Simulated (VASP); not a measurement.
# CuSi3B: single point with PBE

Crystal: CuSi3B.

```
Si Cu B
1.0
     3.12659    0.00000    0.00000
     0.00000    3.12659    0.00000
     0.00000    0.00000    6.63673
Si Cu B
3 1 1
Cartesian
  1.5633 1.5633 4.6472
  1.5633 1.5633 1.9896
  0.0000 0.0000 3.3184
  0.0000 0.0000 0.0000
  1.5633 1.5633 0.0000
```

The cell was generated, and may not be a known phase.

```yaml
Program: VASP 6.6.1
Task: single point
Functional: PBE
Potentials_or_basis: VASP PAW PBE potentials, release 64 (Si, Cu, B)
Cutoff: 600 eV
k_mesh: 6 × 6 × 4
Occupations: gaussian, width 0.1 eV
Spin: no spin polarisation
Dipole_correction: no
Further_INCAR_settings: ALGO = Normal; EDIFF = 1e-06; NBANDS = 21
```

| Property | Result |
| --- | --- |
| Pressure | 0.0 GPa |
| Band gap on the k mesh | zero (bands 13 and 14 overlap by 3.60 eV) |

Stress tensor (GPa, compression positive):
```
 0.11  0.00  0.00
 0.00  0.11  0.00
 0.00  0.00 -0.18
```

Levels at points of the mesh, in eV from the Fermi level:
| k point | band 10 | band 11 | band 12 | band 13 | band 14 | band 15 | band 16 | band 17 |
| --- | --- | --- | --- | --- | --- | --- | --- | --- |
| (0.00, 0.00, 0.00) | -0.86 | -0.86 | 1.12 | 1.37 | 1.37 | 1.68 | 2.72 | 3.46 |
| (0.50, 0.00, 0.00) | -2.87 | -2.52 | -0.21 | 2.28 | 2.80 | 3.01 | 4.10 | 4.58 |
| (0.50, 0.50, 0.00) | -3.14 | -2.86 | -2.74 | -1.70 | -1.32 | -1.32 | -1.28 | 1.43 |
| (0.00, 0.00, 0.50) | -0.37 | -0.37 | 0.28 | 0.28 | 1.56 | 2.71 | 3.89 | 4.14 |
| (0.50, 0.00, 0.50) | -2.72 | -2.06 | -1.20 | -0.20 | 2.61 | 3.09 | 3.27 | 4.97 |
| (0.50, 0.50, 0.50) | -3.32 | -3.29 | -2.74 | -2.70 | -1.31 | 0.16 | 0.16 | 0.63 |

It took 50 s on 1 thread of Intel Xeon 8481C (shared host), peak memory 0.22 GiB.
